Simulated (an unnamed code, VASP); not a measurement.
**HgTe in VASP and in the unnamed code**

File INCAR:

```
  PREC = Accurate
  ENCUT = 520
  EDIFF = 1E-6
  ISMEAR = 0
  SIGMA = 0.15
  LREAL = F
  LASPH = T
  NELM = 60
  ALGO = Normal
  ISIF = 2
  LWAVE = F
  LCHARG = F
  GGA = PS
  NBANDS = 16
```

File KPOINTS:

```
regular mesh
0
Gamma
  14 14 14
```

POSCAR

```
HgTe
1.0
    0.0000000000      3.2235000000      3.2235000000
    3.2235000000      0.0000000000      3.2235000000
    3.2235000000      3.2235000000      0.0000000000
Hg Te
1 1
Direct
   -0.0089553322     -0.0089553322     -0.0089553322
    0.7500000000      0.7500000000      0.7500000000
```

Input for the unnamed code:

```yaml
crystal:
  lattice:
    - [0.0, 3.2235, 3.2235]
    - [3.2235, 0.0, 3.2235]
    - [3.2235, 3.2235, 0.0]
  atoms:
    - { symbol: Hg, position: [-0.0089553322, -0.0089553322, -0.0089553322] }
    - { symbol: Te, position: [0.75, 0.75, 0.75] }
basis:
  ecutwfc: 420
kpoints:
  mp_grid: { grid: [14, 14, 14] }
hamiltonian:
  xc: pbesol
scf:
  occupations: { method: gaussian, width: 0.15 }
output:
  forces: true
  stress: true
  eigenvalues: true
```

Change from the starting cell: all Hg atoms moved +0.100 Å, as atom 1 towards its neighbour atom 2 (Te) at 2.792 Å.

Alike in both runs: task single point; functional PBEsol; k mesh 14 × 14 × 14; occupations gaussian, width 0.15 eV; no spin polarisation.

|  | VASP | unnamed code |
| --- | --- | --- |
| version | VASP 6.6.1 | unnamed code |
| potentials or method | VASP PAW PBE potentials, release 64 (Hg, Te) | scalar-relativistic, plane waves, PAW |
| plane-wave cutoff (eV) | 520 | 420 |
| valence electrons in the cell | 18 | 36 |

The unnamed code gave:

| Item | Value |
| --- | --- |
| gap on the k mesh at the Fermi level (eV) | none |
| pressure (GPa) | 1.5 |
| traceless stress, the component that is largest in VASP (GPa) | 0.99 |
| rms of the force components (eV/Å) | 0.285 |

What did VASP give for the same quantities?

gap on the k mesh at the Fermi level (eV): none; pressure (GPa): 1.6; traceless stress, the component that is largest in VASP (GPa): 1.02; rms of the force components (eV/Å): 0.293.

VASP's potentials were made for PBE, not for PBEsol. Atom by atom the forces differ by 0.008 eV/Å (rms over components). A gap of «none» marks a metal or a gap that the smearing closes. The functional is the same, so the differences come from potentials, cutoffs and numerics. VASP's potentials hold 18 valence electrons a cell and the unnamed code's 36, so a difference there can come from the potentials and not from the codes.

Neither program's run includes spin-orbit coupling.

Run times:

|  | VASP | unnamed code |
| --- | --- | --- |
| wall time | not given | 42 s |
| run on | 1 core | 1 thread |
| processor | AMD EPYC 9R45 (Zen 5) | Arm Neoverse V1 |
| launch command | `mpirun -np 1 vasp_std > vasp.out` | `dft run input.yaml --threads 1 --pin off --max-ram 2560MiB --backend cpu --events-out ev --progress --plain --runs-dir out` |

Each run was timed once on a shared host, so it is rough. A run may also have computed things that aren't shown. The unnamed code was a development build.
